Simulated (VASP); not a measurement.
Crystal: B.

```
B
1.0
    -2.74343    2.74343    2.74343
     2.74343   -2.74343    2.74343
     2.74343    2.74343   -2.74343
B
6
Direct
  0.62500 0.25000 0.87500
  0.87500 0.62500 0.25000
  0.75000 0.62500 0.87500
  0.25000 0.87500 0.62500
  0.87500 0.75000 0.62500
  0.62500 0.87500 0.75000
```

The cell was generated, and may not be a known phase.

```yaml
Program: VASP 6.6.1
Task: relaxation of cell and atoms
Functional: PBE
Potentials_or_basis: VASP PAW PBE potentials, release 64 (B)
Cutoff: 500 eV
k_mesh: 10 × 10 × 10
Occupations: gaussian, width 0.1 eV
Spin: no spin polarisation
```

At the start: pressure -3.4 GPa; volume 13.77 Å³/atom.

How do energy, volume and symmetry change on relaxing?

Over 3 steps the energy falls by 4.8 meV/atom and the volume is 13.32 Å³/atom (-3.3 %); space group I4_132 (No. 214, to 0.1 Å) before and after.

Step by step:
```
step  energy change (eV)  largest force (eV/Å)  pressure (GPa)  volume (Å³)
   1              0.0000                0.0000           -3.38        82.59
   2             -0.0267                0.0000            1.03        79.17
   3             -0.0291                0.0000            0.01        79.91
```

Final structure:
```yaml
crystal:
  lattice:
    - [-2.71336, 2.71336, 2.71336]
    - [2.71336, -2.71336, 2.71336]
    - [2.71336, 2.71336, -2.71336]
  atoms:
    - { symbol: B, position: [0.62500, 0.25000, 0.87500] }
    - { symbol: B, position: [0.87500, 0.62500, 0.25000] }
    - { symbol: B, position: [0.75000, 0.62500, 0.87500] }
    - { symbol: B, position: [0.25000, 0.87500, 0.62500] }
    - { symbol: B, position: [0.87500, 0.75000, 0.62500] }
    - { symbol: B, position: [0.62500, 0.87500, 0.75000] }
```

Run time: the PBE cell relaxation behind this (6 atoms in its input) took 99 s of wall time on one MPI rank of Intel Xeon 8481C. Command: `mpirun -np 1 vasp_std > vasp.out`. The host was shared with other jobs.
